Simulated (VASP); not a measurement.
Set up this calculation in VASP 6.6.1, as the native input.

```
Task                   : single point
Functional             : r2SCAN
Potentials or basis    : VASP PAW PBE potentials, release 64 (Cr_pv)
Cutoff                 : 520 eV
k mesh                 : 15 × 15 × 15
Occupations            : fermi-dirac, width 0.1 eV
Spin                   : no spin polarisation
Dipole correction      : no
Further INCAR settings : ALGO = Normal; EDIFF = 1e-07; NBANDS = 12
```

Crystal: Cr.

```xyz
1
Lattice="-1.4150 1.4150 1.4150 1.4150 -1.4150 1.4150 1.4150 1.4150 -1.4150" Properties=species:S:1:pos:R:3 pbc="T T T"
Cr    0.0000    0.0000    0.0000
```

The input as run:

POSCAR

```
Cr
1.0
   -1.4149597588      1.4149597588      1.4149597588
    1.4149597588     -1.4149597588      1.4149597588
    1.4149597588      1.4149597588     -1.4149597588
Cr
1
Direct
    0.0000000000      0.0000000000      0.0000000000
```

INCAR.step1

```
SYSTEM = Cr
PREC     = Accurate       ! precision mode
ENCUT    = 520            ! plane-wave cutoff, eV
ISMEAR   = -1             ! smearing method
SIGMA    = 0.1            ! smearing width, eV
LREAL    = .False.        ! projectors in reciprocal space
LASPH    = .True.         ! aspherical terms in the spheres
NELM     = 60             ! most SCF steps
NBANDS   = 12             ! bands
GGA      = PE             ! functional
ALGO     = Normal         ! electronic algorithm
EDIFF    = 1E-4           ! SCF threshold, eV
LWAVE    = .True.         ! write WAVECAR
LCHARG   = .False.        ! write CHGCAR
```

INCAR.step2

```
SYSTEM = Cr
PREC     = Accurate       ! precision mode
ENCUT    = 520            ! plane-wave cutoff, eV
EDIFF    = 1E-7           ! SCF threshold, eV
ISMEAR   = -1             ! smearing method
SIGMA    = 0.1            ! smearing width, eV
LREAL    = .False.        ! projectors in reciprocal space
LASPH    = .True.         ! aspherical terms in the spheres
NELM     = 60             ! most SCF steps
ALGO     = Normal         ! electronic algorithm
ISIF     = 2              ! what is computed and relaxed
LWAVE    = .False.        ! write WAVECAR
LCHARG   = .False.        ! write CHGCAR
METAGGA  = R2SCAN         ! meta-GGA
LMIXTAU  = .True.       
NBANDS   = 12             ! bands
ISTART   = 1
```

KPOINTS

```
regular mesh
0
Gamma
  15 15 15
  0 0 0
```

Potentials or basis: VASP PAW PBE potentials, release 64 (Cr_pv).

Command:

```bash
$ cat potpaw_PBE.64/Cr_pv/POTCAR > POTCAR
$ cp INCAR.step1 INCAR
$ mpirun -np 1 vasp_std > vasp.out
$ cp INCAR.step2 INCAR
$ mpirun -np 1 vasp_std > vasp.out
```

Results of the run:

The pressure is 0.6 GPa. The band gap on the k mesh is zero (bands 6 and 7 overlap by 3.41 eV).

Caveat: the PAW data sets were made with another functional, which shifts forces and pressure a little; the run has no spin polarisation.

Run time: 37 s on 1 thread of Intel(R) Xeon(R) Platinum 8488C (Sapphire Rapids), on a shared host, peak memory 0.13 GiB.
